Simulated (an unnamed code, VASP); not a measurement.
One calculation of CaO, two programs

```
Ca O
1.0
     1.67478    0.96694    5.82668
    -1.67478    0.96694    5.82668
     0.00000   -1.93387    5.82668
Ca O
2 2
Direct
  0.58446 0.58446 0.58446
  0.41493 0.41493 0.41493
  0.99889 0.99889 0.99889
  0.16838 0.16838 0.16838
```

Alike in both runs: functional PBE; k mesh 12 × 12 × 12; occupations gaussian, width 0.02 eV; no spin polarisation.

The unnamed code relaxed the structure, and its values are those at the end. VASP's run is a single point on that final structure, the one shown.

|  | VASP | unnamed code |
| --- | --- | --- |
| version | VASP 6.6.1 | unnamed code |
| potentials or method | VASP PAW PBE potentials, release 64 (Ca_sv, O) | scalar-relativistic, plane waves, PAW |
| plane-wave cutoff (eV) | 520 | 420 |
| valence electrons in the cell | 32 | 32 |

The unnamed code gave:

- gap on the k mesh at the Fermi level (eV): 3.70
- least direct gap on the mesh (eV): 4.02
- pressure (GPa): 0.0

Question: What did VASP give for the same quantities?

Answer: gap on the k mesh at the Fermi level (eV): 3.69; least direct gap on the mesh (eV): 4.00; pressure (GPa): 0.5.

With one functional, cell and mesh, what is left measures potentials, basis and numerics.

Cost of the runs:

- unnamed code: 74 s of wall time on 1 thread of an Arm Neoverse V2, started by `dft run input.yaml --threads 1 --pin off --max-ram 2560MiB --backend cpu --events-out ev --progress --plain --runs-dir out`.

Each time is that of a single run on a host shared with other jobs, which can slow it. The unnamed code's time covers its whole relaxation, of 4 steps. The unnamed code was a development build. These times show the scale of the cost.
